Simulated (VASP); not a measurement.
## Fe3Ge: single point with LDA

The system is Fe3Ge.

```xyz
4
Lattice="0.0000 2.7851 2.7851 2.7851 0.0000 2.7851 2.7851 2.7851 0.0000" Properties=species:S:1:pos:R:3 pbc="T T T"
Fe    2.7851    2.7851    2.7851
Fe    1.3925    1.3925    1.3925
Fe    4.1776    4.1776    4.1776
Ge    0.0000    0.0000    0.0000
```

```
Program             : VASP 6.6.1
Task                : single point
Functional          : LDA
Potentials or basis : VASP PAW LDA potentials, release 64 (Fe, Ge_d)
Cutoff              : 520 eV
k mesh              : 7 × 7 × 7
Occupations         : methfessel-paxton, width 0.1 eV
Spin                : collinear spin, ferromagnetic start
Starting moments    : [3.5, 3.5, 3.5, 0.0] μB
```

```yaml
Pressure: 0.1 GPa
Net_moment: 4.80 μB per cell
Site_moments: Fe +2.40, +1.19 (each value once); Ge -0.04 μB
Valence_electrons_inside_the_program's_atomic_spheres: Fe 7.40, 7.57 (each value once); Ge 12.65
```

Levels at points of the mesh, in eV from the Fermi level:
Spin up:
| k point | band 19 | band 20 | band 21 | band 22 | band 23 | band 24 |
| --- | --- | --- | --- | --- | --- | --- |
| (0.00, 0.00, 0.00) | -0.51 | -0.14 | -0.14 | 2.90 | 4.42 | 4.42 |
Spin down:
```
           k point  band 14  band 15  band 16  band 17  band 18  band 19  band 20  band 21
(0.00, 0.00, 0.00)    -1.78     0.55     0.55     0.55     1.08     1.08     1.16     1.16
```

Wall time 42 s on 1 thread of AMD EPYC 9R45 96-Core Processor (Zen 5), on a shared host, peak memory 0.15 GiB.
